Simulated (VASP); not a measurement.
Set up this calculation in VASP 6.6.1, as the native input.

| Quantity | Value |
| --- | --- |
| Task | single point |
| Functional | PBE |
| Potentials or basis | VASP PAW PBE potentials, release 64 (Fe) |
| Cutoff | 520 eV |
| k mesh | 19 × 19 × 19 |
| Occupations | fermi-dirac, width 0.0612256 eV |
| Spin | no spin polarisation |
| Dipole correction | no |
| Further INCAR settings | ALGO = Normal; EDIFF = 1e-06; NBANDS = 10 |

The structure of Fe lies in POSCAR:

```
Fe
1.0
   -1.3704831148      1.3704831148      1.3704831148
    1.3704831148     -1.3704831148      1.3704831148
    1.3704831148      1.3704831148     -1.3704831148
Fe
1
Direct
    0.0000000000      0.0000000000      0.0000000000
```

These files were run (other wordings do the same):

INCAR

```
  PREC = Accurate
  ENCUT = 520
  EDIFF = 1E-6
  ISMEAR = -1
  SIGMA = 0.06122561905347299
  LREAL = False
  LASPH = True
  NELM = 80
  ALGO = Normal
  ISIF = 2
  LWAVE = False
  LCHARG = False
  GGA = PE
  NBANDS = 10
```

KPOINTS

```
regular mesh
0
Gamma
  19 19 19
```

Potentials or basis: VASP PAW PBE potentials, release 64 (Fe).

The run is started by

```console
$ cat potpaw_PBE.64/Fe/POTCAR > POTCAR
$ mpirun -np 1 vasp_std > vasp.out
```

Results of the run:

```
Pressure               : 5.0 GPa
Band gap on the k mesh : zero (band 4 reaches 7.95 eV, above the bottom of band 5 at 5.77 eV)
```

Caveat: the run has no spin polarisation.

Wall time 21 s on 1 thread of Intel(R) Xeon(R) Platinum 8259CL CPU @ 2.50GHz (Skylake/Cascade Lake) (shared host), peak memory 0.13 GiB.
